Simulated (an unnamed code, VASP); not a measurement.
One calculation of FeCo3, two programs

```xyz
4
Lattice="3.4879 0.0000 0.0000 0.0000 3.4879 0.0000 0.0000 0.0000 3.4879" Properties=species:S:1:pos:R:3 pbc="T T T"
Fe    0.0000    0.0000    0.0000
Co    1.7440    1.7440    0.0000
Co    1.7440    0.0000    1.7440
Co    0.0000    1.7440    1.7440
```

Alike in both runs: task single point; functional r2SCAN; k mesh 12 × 12 × 12; occupations gaussian, width 0.1 eV; collinear spin.

|  | VASP | unnamed code |
| --- | --- | --- |
| version | VASP 6.6.1 | unnamed code |
| potentials or method | VASP PAW PBE potentials, release 64 (Fe, Co) | scalar-relativistic, plane waves, PAW |
| plane-wave cutoff (eV) | 520 | 500 |
| valence electrons in the cell | 35 | 67 |

|  | VASP | unnamed code | unnamed code less VASP |
| --- | --- | --- | --- |
| gap on the k mesh at the Fermi level (eV) | none | none | - |
| pressure (GPa) | 8.8 | 9.0 | +0.18 |
| net moment per atom (μB) | 1.99 | 1.99 | +0.007 |
| size of the moment on the site where the two differ most (μB) | 1.78 | 1.86 | +0.079 |

VASP's potentials were made for PBE, not for r2SCAN. Site moments also hang on the region over which each program counts them. A gap of «none» marks a metal or a gap that the smearing closes. VASP's potentials hold 35 valence electrons a cell and the unnamed code's 67, so a difference there can come from the potentials and not from the codes. The unnamed code's warnings: stability check not made.

Cost of the runs:

- unnamed code: 38 s of wall time on 1 thread of an Intel Xeon 6975P-C (Granite Rapids), started by `dft run input.yaml --threads 1 --pin off --max-ram 2560MiB --backend cpu --events-out ev --progress --plain --runs-dir out`.

Each time is that of a single run on a shared host, so it is rough. A time includes anything else that the run computed. The unnamed code was a development build. These times show the scale of the cost.
